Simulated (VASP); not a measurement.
Set up this calculation in VASP 6.6.1, as the native input.

* Task: single point
* Functional: r2SCAN
* Potentials or basis: VASP PAW PBE potentials, release 64 (Rh_pv, Th)
* Cutoff: 520 eV
* k mesh: 5 × 5 × 3, shifted
* Occupations: gaussian, width 0.1265 eV
* Spin: no spin polarisation
* Dipole correction: no
* Further INCAR settings: ALGO = Normal; EDIFF = 1e-06; NBANDS = 51; ISYM = 0

The system is ThRh2.

```
CELL_PARAMETERS angstrom
4.66082 0.00000 0.00000
-2.33041 4.03639 0.00000
0.00000 0.00000 5.88920
ATOMIC_POSITIONS crystal
Rh 0.00000 0.00000 0.00000
Rh 0.00000 0.00000 0.50000
Rh 0.33330 0.66670 0.75000
Rh 0.66660 0.33330 0.25000
Th 0.33330 0.66670 0.25000
Th 0.66660 0.33330 0.75000
```

These files were run (other wordings do the same):

POSCAR

```
ThRh2
1.0
    4.6608178900      0.0000000000      0.0000000000
   -2.3304089500      4.0363850900      0.0000000000
    0.0000000000      0.0000000000      5.8892036800
Rh Th
4 2
Direct
    0.0000000000      0.0000000000      0.0000000000
    0.0000000000      0.0000000000      0.5000000000
    0.3333000000      0.6667000000      0.7500000000
    0.6666000000      0.3333000000      0.2500000000
    0.3333000000      0.6667000000      0.2500000000
    0.6666000000      0.3333000000      0.7500000000
```

INCAR.step1

```
PREC = Accurate ; ENCUT = 520
ISMEAR = 0 ; SIGMA = 0.1265
LREAL = F ; LASPH = T
NELM = 100 ; NBANDS = 51
GGA = PE ; ALGO = Normal
EDIFF = 1E-4 ; LWAVE = T
LCHARG = F ; ISYM = 0
```

INCAR.step2

```
PREC = Accurate ; ENCUT = 520
EDIFF = 1E-6 ; ISMEAR = 0
SIGMA = 0.1265 ; LREAL = F
LASPH = T ; NELM = 100
ALGO = Normal ; ISIF = 2
LWAVE = F ; LCHARG = F
METAGGA = R2SCAN ; LMIXTAU = T
NBANDS = 51 ; ISTART = 1
ISYM = 0
```

KPOINTS

```
Automatic mesh
0
Gamma
  5 5 3
  0.5 0.5 0.5
```

Potentials or basis: VASP PAW PBE potentials, release 64 (Rh_pv, Th).

Launch:

```bash
$ cat potpaw_PBE.64/Rh_pv/POTCAR potpaw_PBE.64/Th/POTCAR > POTCAR
$ cp INCAR.step1 INCAR
$ mpirun -np 1 vasp_std > vasp.out
$ cp INCAR.step2 INCAR
$ mpirun -np 1 vasp_std > vasp.out
```

Results of the run:

```json
{"Pressure": "4.9 GPa"}
```

Caveat: the cell stands under pressure; the PAW data sets were made with another functional, which shifts forces and pressure a little.

Run time: 16 min on 1 thread of Intel(R) Xeon(R) 6975P-C (Granite Rapids), with other jobs on the host, peak memory 0.64 GiB.
